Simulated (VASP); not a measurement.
GaAs, 2 atoms in the cell. It takes space group Imm2 (No. 44, orthorhombic). Conventional cell: a = 3.958 Å, b = 4.038 Å, c = 5.654 Å, α = 90.00°, β = 90.00°, γ = 90.00°. Ga (site symmetry mm2) has 4 As at 2.43 to 2.46 Å within 3.2 Å. As (site symmetry mm2) has 4 Ga at 2.43 to 2.46 Å within 3.2 Å. 

```yaml
Program: VASP 6.6.1
Task: single point
Functional: PBE
Potentials_or_basis: VASP PAW PBE potentials, release 64 (Ga_d, As)
Cutoff: 500 eV
k_mesh: 6 × 6 × 6
Occupations: fermi-dirac, width 0.05 eV
Spin: no spin polarisation
Dipole_correction: no
Further_INCAR_settings: ALGO = Normal; EDIFF = 1e-06; NBANDS = 16
```

Potentials or basis: VASP PAW PBE potentials, release 64 (Ga_d, As).

The run is started by

```sh
$ cat potpaw_PBE.64/Ga_d/POTCAR potpaw_PBE.64/As/POTCAR > POTCAR
$ mpirun -np 1 vasp_std > vasp.out
```

Hardware: 1 thread of Intel(R) Xeon(R) Processor (Emerald Rapids), on a shared host.

Estimate the wall time of this run.

It took 27 s on 1 thread of Intel(R) Xeon(R) Processor (Emerald Rapids), with other jobs on the host, peak memory 0.18 GiB. Counts: scf iterations 12, k points 46.
